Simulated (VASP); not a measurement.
# SnPb3S4 (Pm-3m) in VASP: relaxation of cell and atoms with PBE

Aim: the relaxation of cell and atoms of SnPb3S4 with PBE.

Everything below comes from runs of VASP 6.6.1. Logs are shortened: lines on timing, memory, paths and dates and some standing lists are left out, and cuts for length are marked.

**1. The cell of the first run**

The structure is cubic, space group Pm-3m (No. 221). The conventional cell has a = 5.973 Å, b = 5.973 Å, c = 5.973 Å, α = 90.00°, β = 90.00°, γ = 90.00°. Sn (site symmetry m-3m) has 6 S at 2.99 Å within 3.9 Å. Pb (site symmetry 4/mmm) has 6 S at 2.99 Å within 3.9 Å. S (site symmetry 4/mmm) has 2 Sn at 2.99 Å and 4 Pb at 2.99 Å within 3.9 Å. Within 3.9 Å of S (site symmetry m-3m) lie 6 Pb at 2.99 Å.

**2. Relaxation of cell and atoms, PBE**

File INCAR:

```
SYSTEM = SnPb3S4
PREC     = Accurate       ! precision mode
ENCUT    = 600            ! plane-wave cutoff, eV
EDIFF    = 1E-6           ! SCF threshold, eV
ISMEAR   = 0              ! smearing method
SIGMA    = 0.1            ! smearing width, eV
LREAL    = .FALSE.        ! projectors in reciprocal space
LASPH    = .TRUE.         ! aspherical terms in the spheres
NELM     = 100            ! most SCF steps
ALGO     = Normal         ! electronic algorithm
ISIF     = 3              ! what is computed and relaxed
LWAVE    = .FALSE.        ! write WAVECAR
LCHARG   = .FALSE.        ! write CHGCAR
GGA      = PE             ! functional
IBRION   = 2              ! ionic algorithm
NSW      = 100            ! ionic steps
EDIFFG   = -0.01          ! ionic threshold
```

File KPOINTS:

```
regular mesh
0
G
  6 6 6
  0 0 0
```

File POSCAR:

```
SnPb3S4
1.0
    5.9732223000      0.0000000000      0.0000000000
    0.0000000000      5.9732223000      0.0000000000
    0.0000000000      0.0000000000      5.9732223000
Sn Pb S
1 3 4
Direct
    0.0000000000      0.0000000000      0.0000000000
    0.5000000000      0.5000000000      0.0000000000
    0.0000000000      0.5000000000      0.5000000000
    0.5000000000      0.0000000000      0.5000000000
    0.0000000000      0.0000000000      0.5000000000
    0.5000000000      0.0000000000      0.0000000000
    0.0000000000      0.5000000000      0.0000000000
    0.5000000000      0.5000000000      0.5000000000
```

Potentials or basis: VASP PAW PBE potentials, release 64 (Sn_d, Pb_d, S).

Started as:

```
$ cat potpaw_PBE.64/Sn_d/POTCAR potpaw_PBE.64/Pb_d/POTCAR potpaw_PBE.64/S/POTCAR > POTCAR
$ mpirun -np 1 vasp_std > vasp.out
```

OUTCAR:

```text
SYSTEM = SnPb3S4
   PREC = Accurate
   ENCUT = 600
   EDIFF = 1E-6
   ISMEAR = 0
   LREAL = .FALSE.
   LASPH = .TRUE.
   NELM = 100
   ISIF = 3
   GGA = PE
   IBRION = 2
   NSW = 100
   EDIFFG = -0.01

 ion  position               nearest neighbor table
   1  0.000  0.000  0.000-   5 2.99   6 2.99   7 2.99   5 2.99   7 2.99   6 2.99
   2  0.500  0.500  0.000-   6 2.99   7 2.99   8 2.99   8 2.99   6 2.99   7 2.99
   3  0.000  0.500  0.500-   5 2.99   7 2.99   8 2.99   7 2.99   5 2.99   8 2.99
   4  0.500  0.000  0.500-   5 2.99   6 2.99   8 2.99   6 2.99   8 2.99   5 2.99
   5  0.000  0.000  0.500-   1 2.99   3 2.99   4 2.99   1 2.99   3 2.99   4 2.99
   6  0.500  0.000  0.000-   1 2.99   2 2.99   4 2.99   4 2.99   2 2.99   1 2.99
   7  0.000  0.500  0.000-   1 2.99   2 2.99   3 2.99   3 2.99   1 2.99   2 2.99
   8  0.500  0.500  0.500-   2 2.99   3 2.99   4 2.99   2 2.99   4 2.99   3 2.99

  LATTYP: Found a simple cubic cell.
 ALAT       =     5.9732223000

  Lattice vectors:

 A1 = (   5.9732223000,   0.0000000000,   0.0000000000)
 A2 = (   0.0000000000,   5.9732223000,   0.0000000000)
 A3 = (   0.0000000000,   0.0000000000,   5.9732223000)

Analysis of symmetry for initial positions (statically):
=====================================================================
 Subroutine PRICEL returns:
 Original cell was already a primitive cell.

 Routine SETGRP: Setting up the symmetry group for a
 simple cubic supercell.

 Subroutine GETGRP returns: Found 48 space group operations
 (whereof 48 operations were pure point group operations)
 out of a pool of 48 trial point group operations.

The static configuration has the point symmetry O_h .

Analysis of symmetry for dynamics (positions and initial velocities):
=====================================================================
 Subroutine PRICEL returns:
 Original cell was already a primitive cell.

 Routine SETGRP: Setting up the symmetry group for a
 simple cubic supercell.

 Subroutine GETGRP returns: Found 48 space group operations
 (whereof 48 operations were pure point group operations)
 out of a pool of 48 trial point group operations.

The dynamic configuration has the point symmetry O_h .

 Subroutine INISYM returns: Found 48 space group operations
 (whereof 48 operations are pure point group operations),
 and found     1 'primitive' translations
[... 106 lines left out ...]
   IBRION =      2    ionic relax: 0-MD 1-quasi-New 2-CG
   NFREE  =      1    steps in history (QN), initial steepest desc. (CG)
   ISIF   =      3    stress and relaxation
   ISYM   =      2    0-nonsym 1-usesym 2-fastsym
   POTIM  = 0.5000    time-step for ionic-motion
   TEBEG  =    0.0;   TEEND  =   0.0 temperature during run
   PSTRESS=    0.0 pullay stress
   NELECT =      80.0000    total number of electrons
   NUPDOWN=      -1.0000    fix difference up-down
   EMIN   =  10.00;   EMAX   =-10.00  energy-range for DOS
   EFERMI =   0.00;   METHOD = LEGACY
   ISMEAR =     0;   SIGMA  =   0.10  broadening in eV -4-tet -1-fermi 0-gaus
   EFERMI_NEDOS =   21; number of points for ismear=-14 and -15
   IALGO  =     38    algorithm
   IMIX   =      4    mixing-type and parameters
     AMIX     =   0.40;   BMIX     =  1.00
     AMIX_MAG =   1.60;   BMIX_MAG =  1.00
  volume/ion in A,a.u.               =      26.64       179.78
  Fermi-wavevector in a.u.,A,eV,Ry     =   1.180944  2.231661 18.975091  1.394630
  Thomas-Fermi vector in A             =   2.317227
   LORBIT       =      0    0 simple, 1 ext, 2 COOP (PROOUT), +10 PAW based schemes
   GGA     = PE    functional components
   LHFCALC =     F    Hartree Fock is set to
   AEXX    =    0.0000 exact exchange contribution
   IVDW    =     0    specifies the selected vdW correction
   LEPSILON=     F    determine dielectric tensor
   LRPA    =     F    only Hartree local field effects (RPA)
 conjugate gradient relaxation of ions
 non-spin polarized calculation
 Gauss-broadening in eV      SIGMA  =   0.10
  energy-cutoff  :      600.00
  volume of cell :      213.12
 maximum number of plane-waves:      7160
 NGX is ok and might be reduce to    48

 number of electron      80.0000004 magnetization

 Free energy of the ion-electron system (eV)
  ---------------------------------------------------
  ext. energy  EPLUGINS =         0.00000000
  ---------------------------------------------------
  free energy    TOTEN  =       -35.04980260 eV

  energy without entropy =      -35.04901276  energy(sigma->0) =      -35.04940768

 E-fermi :   5.8344     XC(G=0):  -9.5410

 val. band max:        5.5833055090   @ k =   0.5000   0.5000   0.3333
 cond. band min:       5.8699467192   @ k =   0.5000   0.5000   0.5000
 fundamental gap:      0.2866412102
 Fermi energy:         5.8343602874

 k-point     1 :       0.0000    0.0000    0.0000
  band No.  band energies     occupation
      1     -15.9463      2.00000
      2     -15.9463      2.00000
      3     -15.9444      2.00000
      4     -15.9444      2.00000
      5     -15.9444      2.00000
      6     -11.4085      2.00000
[... 1009 lines left out ...]
     47       7.3073      0.00000
     48       7.5204      0.00000

------------------------ aborting loop because EDIFF is reached ----------------------------------------

  FORCE on cell =-STRESS in cart. coord.  units (eV):
  Direction    XX          YY          ZZ          XY          YZ          ZX
  --------------------------------------------------------------------------------------
  -------------------------------------------------------------------------------------
  Total       -0.0458030     -0.0458030     -0.0458030     -0.0000000      0.0000000     -0.0000000
  in kB       -0.3443330     -0.3443330     -0.3443330     -0.0000000      0.0000000     -0.0000000
  external PRESSURE =      -0.3443330 kB  Pullay stress =       0.0000000 kB

 VOLUME and BASIS-vectors are now :
 -----------------------------------------------------------------------------
  energy-cutoff  :      600.00
  volume of cell :      213.12
      direct lattice vectors                 reciprocal lattice vectors
     5.973222300  0.000000000  0.000000000     0.167413826  0.000000000  0.000000000
     0.000000000  5.973222300  0.000000000     0.000000000  0.167413826  0.000000000
     0.000000000  0.000000000  5.973222300     0.000000000  0.000000000  0.167413826

 POSITION                                       TOTAL-FORCE (eV/Angst)
 -----------------------------------------------------------------------------------
      0.00000      0.00000      0.00000         0.000000      0.000000      0.000000
      2.98661      2.98661      0.00000         0.000000      0.000000      0.000000
      0.00000      2.98661      2.98661         0.000000      0.000000      0.000000
      2.98661      0.00000      2.98661         0.000000      0.000000      0.000000
      0.00000      0.00000      2.98661         0.000000      0.000000      0.000000
      2.98661      0.00000      0.00000         0.000000      0.000000      0.000000
      0.00000      2.98661      0.00000         0.000000      0.000000      0.000000
      2.98661      2.98661      2.98661         0.000000      0.000000      0.000000
 -----------------------------------------------------------------------------------
    total drift:                                0.000000      0.000000     -0.000000

  FREE ENERGIE OF THE ION-ELECTRON SYSTEM (eV)
  ---------------------------------------------------
  free  energy   TOTEN  =       -35.0498026016 eV

  energy  without entropy=      -35.0490127609  energy(sigma->0) =      -35.04940768

 reached required accuracy - stopping structural energy minimisation
```

Wall time 84 s (1 thread of Intel Xeon 6975P-C (Granite Rapids), shared host); peak memory 0.46 GiB.

What came out:

| Quantity | Value |
| --- | --- |
| Free energy | -35.0498 eV |
| Pressure after relaxing | 0.0 GPa |
| Band gap on the k mesh | zero (filled and empty bands touch) |

Final structure:
```
Sn Pb S
1.0
     5.97322    0.00000    0.00000
     0.00000    5.97322    0.00000
     0.00000    0.00000    5.97322
Sn Pb S
1 3 4
Direct
  0.00000 0.00000 0.00000
  0.50000 0.50000 0.00000
  0.00000 0.50000 0.50000
  0.50000 0.00000 0.50000
  0.00000 0.00000 0.50000
  0.50000 0.00000 0.00000
  0.00000 0.50000 0.00000
  0.50000 0.50000 0.50000
```

Levels at points of the mesh, in eV from the Fermi level:
```
           k point  band 37  band 38  band 39  band 40  band 41  band 42  band 43  band 44
(0.00, 0.00, 0.00)    -3.64    -2.40    -2.40    -2.40     3.52     3.52     3.52     4.60
(0.50, 0.00, 0.00)    -2.01    -1.89    -1.32    -1.23     1.64     1.88     2.04     2.11
(0.50, 0.50, 0.00)    -1.14    -1.12    -1.12    -0.73     1.01     1.01     1.13     1.15
(0.50, 0.50, 0.50)    -0.38    -0.38    -0.38     0.04     0.04     0.04     0.10     0.26
```

Caveat: the relaxation stopped at its first step, so nothing moved; semilocal functionals underestimate gaps, and a narrow one can read as zero; spin-orbit coupling is left out, which moves the levels of the heavy elements.

The gap in the log of VASP goes by the Fermi energy; the results here count the filled bands.